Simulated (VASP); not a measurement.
# PdS2 (Fm-3m) in VASP: single point with LDA

Aim: the single point of PdS2 with LDA.

All numbers are computed with VASP 6.6.1; they aren't measurements. Logs are shortened: lines on timing, memory, paths and dates and some standing lists are left out, and cuts for length are marked.

**1. The cell of the first run**

Symmetry: Fm-3m, No. 225, cubic system. The conventional cell has a = 5.956 Å, b = 5.956 Å, c = 5.956 Å, α = 90.00°, β = 90.00°, γ = 90.00°. Within 3.4 Å of Pd (site symmetry m-3m) lie 8 S at 2.58 Å. Within 3.4 Å of S (site symmetry -43m) lie 4 Pd at 2.58 Å and 6 S at 2.98 Å.

**2. Single point, LDA**

INCAR

```
  PREC = Accurate
  ENCUT = 500
  EDIFF = 1E-6
  ISMEAR = -1
  SIGMA = 0.02
  LREAL = F
  LASPH = T
  NELM = 120
  ALGO = Normal
  ISIF = 2
  LWAVE = F
  LCHARG = T
  LELF = T
  LVHAR = T
  NBANDS = 18
  GGA_COMPAT = F
```

KPOINTS

```
Automatic mesh
0
Gamma
  6 6 6
```

POSCAR

```
PdS2
1.0
    0.0000000000      2.9779925134      2.9779925134
    2.9779925134      0.0000000000      2.9779925134
    2.9779925134      2.9779925134      0.0000000000
Pd S
1 2
Direct
    0.0000000000      0.0000000000      0.0000000000
    0.2500000000      0.2500000000      0.2500000000
    0.7500000000      0.7500000000      0.7500000000
```

Potentials or basis: VASP PAW LDA potentials, release 64 (Pd, S).

The run is started by

```sh
$ cat potpaw_LDA.64/Pd/POTCAR potpaw_LDA.64/S/POTCAR > POTCAR
$ mpirun -np 1 vasp_std > vasp.out
```

OUTCAR:

```text
PREC = Accurate
   ENCUT = 500
   EDIFF = 1E-6
   ISMEAR = -1
   LREAL = F
   LASPH = T
   NELM = 120
   ISIF = 2

 ion  position               nearest neighbor table
   1  0.000  0.000  0.000-   3 2.58   3 2.58   3 2.58   2 2.58   2 2.58   2 2.58   3 2.58   2 2.58

   2  0.250  0.250  0.250-   1 2.58   1 2.58   1 2.58   1 2.58
   3  0.750  0.750  0.750-   1 2.58   1 2.58   1 2.58   1 2.58

  LATTYP: Found a face centered cubic cell.
 ALAT       =     5.9559850268

  Lattice vectors:

 A1 = (   0.0000000000,   2.9779925134,   2.9779925134)
 A2 = (   2.9779925134,   0.0000000000,   2.9779925134)
 A3 = (   2.9779925134,   2.9779925134,   0.0000000000)

Analysis of symmetry for initial positions (statically):
=====================================================================
 Subroutine PRICEL returns:
 Original cell was already a primitive cell.

 Routine SETGRP: Setting up the symmetry group for a
 face centered cubic supercell.

 Subroutine GETGRP returns: Found 48 space group operations
 (whereof 48 operations were pure point group operations)
 out of a pool of 48 trial point group operations.

The static configuration has the point symmetry O_h .

Analysis of symmetry for dynamics (positions and initial velocities):
=====================================================================
 Subroutine PRICEL returns:
 Original cell was already a primitive cell.

 Routine SETGRP: Setting up the symmetry group for a
 face centered cubic supercell.

 Subroutine GETGRP returns: Found 48 space group operations
 (whereof 48 operations were pure point group operations)
 out of a pool of 48 trial point group operations.

The dynamic configuration has the point symmetry O_h .

 Subroutine INISYM returns: Found 48 space group operations
 (whereof 48 operations are pure point group operations),
 and found     1 'primitive' translations

----------------------------------------------------------------------------------------

                                     Primitive cell

  volume of cell :      52.8203

  direct lattice vectors                    reciprocal lattice vectors
     0.000000000  2.977992513  2.977992513    -0.167898340  0.167898340  0.167898340
     2.977992513  0.000000000  2.977992513     0.167898340 -0.167898340  0.167898340
     2.977992513  2.977992513  0.000000000     0.167898340  0.167898340 -0.167898340

  length of vectors
     4.211517401  4.211517401  4.211517401     0.290808456  0.290808456  0.290808456

  position of ions in fractional coordinates (direct lattice)
     0.000000000  0.000000000  0.000000000
     0.250000000  0.250000000  0.250000000
     0.750000000  0.750000000  0.750000000

  ion indices of the primitive-cell ions
   primitive index   ion index
                 1           1
                 2           2
                 3           3

----------------------------------------------------------------------------------------

 KPOINTS: Automatic mesh

Automatic generation of k-mesh.
 Grid dimensions read from file:
 generate k-points for:    6    6    6

 Generating k-lattice:

  Cartesian coordinates                     Fractional coordinates (reciprocal lattice)
    -0.027983057  0.027983057  0.027983057     0.166666667  0.000000000  0.000000000
     0.027983057 -0.027983057  0.027983057     0.000000000  0.166666667  0.000000000
     0.027983057  0.027983057 -0.027983057     0.000000000  0.000000000  0.166666667

  Length of vectors
     0.048468076  0.048468076  0.048468076

  Shift w.r.t. Gamma in fractional coordinates (k-lattice)
     0.000000000  0.000000000  0.000000000

 Subroutine IBZKPT returns following result:
 ===========================================

 Found     16 irreducible k-points:

 Following reciprocal coordinates:
            Coordinates               Weight
  0.000000  0.000000  0.000000      1.000000
  0.166667  0.000000  0.000000      8.000000
  0.333333  0.000000  0.000000      8.000000
  0.500000  0.000000  0.000000      4.000000
  0.166667  0.166667  0.000000      6.000000
  0.333333  0.166667  0.000000     24.000000
[... 8 lines left out ...]
 -0.333333  0.333333  0.166667     24.000000
 -0.333333  0.500000  0.166667     12.000000
   k-points           NKPTS =     16   k-points in BZ     NKDIM =     16   number of bands    NBANDS=     18
   number of dos      NEDOS =    301   number of ions     NIONS =      3
   total plane-waves  NPLWV =  32768
   dimension x,y,z NGX =    32 NGY =   32 NGZ =   32
   dimension x,y,z NGXF=    64 NGYF=   64 NGZF=   64
   ions per type =               1   2
   NGX,Y,Z   is equivalent  to a cutoff of  12.63, 12.63, 12.63 a.u.
   NGXF,Y,Z  is equivalent  to a cutoff of  25.26, 25.26, 25.26 a.u.
 SYSTEM =  unknown system
   PREC   = accura    normal or accurate (medium, high low for compatibility)
   ISTART =      0    job   : 0-new  1-cont  2-samecut
   ICHARG =      2    charge: 1-file 2-atom 10-const
   ISPIN  =      1    spin polarized calculation?
   LNONCOLLINEAR =      F non collinear calculations
   LSORBIT =      F    spin-orbit coupling
   LASPH  =      T    aspherical Exc in radial PAW
   ENCUT  =  500.0 eV  36.75 Ry    6.06 a.u.   7.68  7.68  7.68*2*pi/ulx,y,z
   NELM   =    120;   NELMIN=  2; NELMDL= -5     # of ELM steps
   EDIFF  = 0.1E-05   stopping-criterion for ELM
   LREAL  =      F    real-space projection
   EDIFFG = 0.1E-04   stopping-criterion for IOM
   NSW    =      0    number of steps for IOM
   IBRION =     -1    ionic relax: 0-MD 1-quasi-New 2-CG
   NFREE  =      0    steps in history (QN), initial steepest desc. (CG)
   ISIF   =      2    stress and relaxation
   ISYM   =      2    0-nonsym 1-usesym 2-fastsym
   POTIM  = 0.5000    time-step for ionic-motion
   TEBEG  =    0.0;   TEEND  =   0.0 temperature during run
   PSTRESS=    0.0 pullay stress
   NELECT =      22.0000    total number of electrons
   NUPDOWN=      -1.0000    fix difference up-down
   EMIN   =  10.00;   EMAX   =-10.00  energy-range for DOS
   EFERMI =   0.00;   METHOD = LEGACY
   ISMEAR =    -1;   SIGMA  =   0.02  broadening in eV -4-tet -1-fermi 0-gaus
   EFERMI_NEDOS =   21; number of points for ismear=-14 and -15
   IALGO  =     38    algorithm
   IMIX   =      4    mixing-type and parameters
     AMIX     =   0.40;   BMIX     =  1.00
     AMIX_MAG =   1.60;   BMIX_MAG =  1.00
  volume/ion in A,a.u.               =      17.61       118.82
  Fermi-wavevector in a.u.,A,eV,Ry     =   1.222594  2.310367 20.337106  1.494735
  Thomas-Fermi vector in A             =   2.357735
   LORBIT       =      0    0 simple, 1 ext, 2 COOP (PROOUT), +10 PAW based schemes
   GGA     = CA    functional components
   LHFCALC =     F    Hartree Fock is set to
   AEXX    =    0.0000 exact exchange contribution
   IVDW    =     0    specifies the selected vdW correction
   LEPSILON=     F    determine dielectric tensor
   LRPA    =     F    only Hartree local field effects (RPA)
 non-spin polarized calculation
  energy-cutoff  :      500.00
  volume of cell :       52.82
 maximum number of plane-waves:      1363
   NGX = 15   NGY = 15   NGZ = 15

 number of electron      21.9999998 magnetization

 Free energy of the ion-electron system (eV)
  ---------------------------------------------------
  ext. energy  EPLUGINS =         0.00000000
  ---------------------------------------------------
  free energy    TOTEN  =       -15.49256100 eV

  energy without entropy =      -15.48375311  energy(sigma->0) =      -15.48815705

 E-fermi :   7.2554     XC(G=0): -11.1692

 val. band max:        7.2393303316   @ k =  -0.1667   0.1667   0.0000
 cond. band min:       7.2618378898   @ k =   0.5000   0.3333   0.0000
 fundamental gap:      0.0225075582
 Fermi energy:         7.2553657620

 k-point     1 :       0.0000    0.0000    0.0000
  band No.  band energies     occupation
      1      -8.2696      2.00000
      2      -3.9807      2.00000
      3       0.7033      2.00000
      4       0.7033      2.00000
      5       0.7033      2.00000
      6       3.5664      2.00000
[... 10 lines left out ...]
     17      11.7876      0.00000
     18      15.1065      0.00000

 k-point     2 :       0.1667    0.0000    0.0000
  band No.  band energies     occupation
      1      -8.0262      2.00000
      2      -4.4553      2.00000
      3       0.8582      2.00000
      4       0.8582      2.00000
      5       1.4180      2.00000
      6       3.4156      2.00000
[... 10 lines left out ...]
     17      13.0182      0.00000
     18      15.6654      0.00000

 k-point     3 :       0.3333    0.0000    0.0000
  band No.  band energies     occupation
      1      -7.3589      2.00000
      2      -5.3913      2.00000
      3       1.2047      2.00000
      4       1.2047      2.00000
      5       2.8570      2.00000
      6       3.1911      2.00000
[... 10 lines left out ...]
     17      14.6961      0.00000
     18      17.2056      0.00000

 k-point     4 :       0.5000    0.0000    0.0000
  band No.  band energies     occupation
      1      -6.5725      2.00000
      2      -6.2513      2.00000
      3       1.3912      2.00000
      4       1.3912      2.00000
      5       2.5026      2.00000
      6       3.6991      2.00000
[... 10 lines left out ...]
     17      15.4304      0.00000
     18      17.8536      0.00000

 k-point     5 :       0.1667    0.1667    0.0000
  band No.  band energies     occupation
      1      -7.9490      2.00000
      2      -4.5487      2.00000
      3       0.8315      2.00000
      4       0.8315      2.00000
      5       1.7812      2.00000
      6       2.8283      2.00000
[... 10 lines left out ...]
     17      12.9696      0.00000
     18      15.0094      0.00000

 k-point     6 :       0.3333    0.1667    0.0000
  band No.  band energies     occupation
      1      -7.4391      2.00000
      2      -5.1939      2.00000
      3       1.0864      2.00000
      4       1.0865      2.00000
      5       2.0031      2.00000
      6       2.9858      2.00000
[... 10 lines left out ...]
     17      14.6733      0.00000
     18      15.5955      0.00000

 k-point     7 :       0.5000    0.1667    0.0000
  band No.  band energies     occupation
      1      -6.6620      2.00000
      2      -6.0170      2.00000
      3       1.0479      2.00000
      4       1.4525      2.00000
      5       1.6881      2.00000
      6       3.2065      2.00000
[... 10 lines left out ...]
     17      15.9799      0.00000
     18      17.3895      0.00000

 k-point     8 :      -0.3333    0.1667    0.0000
  band No.  band energies     occupation
      1      -6.9211      2.00000
      2      -5.7729      2.00000
      3       0.8832      2.00000
      4       1.6092      2.00000
      5       2.1189      2.00000
      6       2.6833      2.00000
[... 10 lines left out ...]
     17      15.8893      0.00000
     18      16.6200      0.00000

 k-point     9 :      -0.1667    0.1667    0.0000
  band No.  band energies     occupation
      1      -7.6459      2.00000
      2      -4.9897      2.00000
      3       0.8275      2.00000
      4       1.2030      2.00000
      5       2.4529      2.00000
      6       2.9242      2.00000
[... 10 lines left out ...]
     17      14.1945      0.00000
     18      16.0835      0.00000

 k-point    10 :       0.3333    0.3333    0.0000
  band No.  band energies     occupation
      1      -7.1513      2.00000
      2      -5.3397      2.00000
      3       0.7298      2.00000
      4       1.2510      2.00000
      5       1.2510      2.00000
      6       3.7589      2.00000
[... 10 lines left out ...]
     17      16.3045      0.00000
     18      16.3045      0.00000

 k-point    11 :       0.5000    0.3333    0.0000
  band No.  band energies     occupation
      1      -6.6567      2.00000
      2      -5.7405      2.00000
      3       0.0724      2.00000
      4       1.4257      2.00000
      5       1.6159      2.00000
      6       2.9994      2.00000
[... 10 lines left out ...]
     17      16.1721      0.00000
     18      17.0657      0.00000

 k-point    12 :      -0.3333    0.3333    0.0000
  band No.  band energies     occupation
      1      -6.3026      2.00000
      2      -6.1831      2.00000
      3       0.2760      2.00000
      4       1.3735      2.00000
      5       2.0613      2.00000
      6       2.2828      2.00000
[... 10 lines left out ...]
     17      16.0578      0.00000
     18      17.0623      0.00000

 k-point    13 :       0.5000    0.5000    0.0000
  band No.  band energies     occupation
      1      -6.6127      2.00000
      2      -5.6483      2.00000
      3      -0.4159      2.00000
      4       1.7348      2.00000
      5       1.7348      2.00000
      6       2.8264      2.00000
[... 10 lines left out ...]
     17      17.2852      0.00000
     18      17.5094      0.00000

 k-point    14 :       0.5000    0.3333    0.1667
  band No.  band energies     occupation
      1      -6.8999      2.00000
      2      -5.6588      2.00000
      3       0.8447      2.00000
      4       1.0797      2.00000
      5       1.6859      2.00000
      6       2.9404      2.00000
[... 10 lines left out ...]
     17      15.8731      0.00000
     18      16.7105      0.00000

 k-point    15 :      -0.3333    0.3333    0.1667
  band No.  band energies     occupation
      1      -6.2879      2.00000
      2      -6.1990      2.00000
      3       0.6740      2.00000
      4       0.7008      2.00000
      5       2.0814      2.00000
      6       2.6777      2.00000
[... 10 lines left out ...]
     17      16.3243      0.00000
     18      17.0732      0.00000

 k-point    16 :      -0.3333    0.5000    0.1667
  band No.  band energies     occupation
      1      -6.4067      2.00000
      2      -5.9310      2.00000
      3      -0.0535      2.00000
      4       0.9625      2.00000
      5       2.1887      2.00000
      6       2.7051      2.00000
[... 10 lines left out ...]
     17      16.5018      0.00000
     18      17.1932      0.00000

------------------------ aborting loop because EDIFF is reached ----------------------------------------

  FORCE on cell =-STRESS in cart. coord.  units (eV):
  Direction    XX          YY          ZZ          XY          YZ          ZX
  --------------------------------------------------------------------------------------
  -------------------------------------------------------------------------------------
  Total       -2.3193988     -2.3193988     -2.3193988      0.0000000     -0.0000000      0.0000000
  in kB      -70.3534191    -70.3534191    -70.3534191      0.0000000     -0.0000000      0.0000000
  external PRESSURE =     -70.3534191 kB  Pullay stress =       0.0000000 kB

 VOLUME and BASIS-vectors are now :
 -----------------------------------------------------------------------------
  energy-cutoff  :      500.00
  volume of cell :       52.82
      direct lattice vectors                 reciprocal lattice vectors
     0.000000000  2.977992513  2.977992513    -0.167898340  0.167898340  0.167898340
     2.977992513  0.000000000  2.977992513     0.167898340 -0.167898340  0.167898340
     2.977992513  2.977992513  0.000000000     0.167898340  0.167898340 -0.167898340

 POSITION                                       TOTAL-FORCE (eV/Angst)
 -----------------------------------------------------------------------------------
      0.00000      0.00000      0.00000         0.000000      0.000000     -0.000000
      1.48900      1.48900      1.48900         0.000000      0.000000     -0.000000
      4.46699      4.46699      4.46699        -0.000000     -0.000000      0.000000
 -----------------------------------------------------------------------------------
    total drift:                                0.000000     -0.000000      0.000000

  FREE ENERGIE OF THE ION-ELECTRON SYSTEM (eV)
  ---------------------------------------------------
  free  energy   TOTEN  =       -15.4925609962 eV

  energy  without entropy=      -15.4837531050  energy(sigma->0) =      -15.48815705
```

Wall time 12 s (1 thread of Intel Xeon 8481C, shared host); peak memory 0.15 GiB.

Results:

```yaml
Free_energy: -15.4926 eV
Pressure: -7.0 GPa
Band_gap_on_the_k_mesh: zero (bands 11 and 12 overlap by 0.50 eV)
```

Caveat: the cell stands under tension; the structure was generated, so it needn't be the stable form of PdS2.

The gap in the log of VASP goes by the Fermi energy; the results here count the filled bands.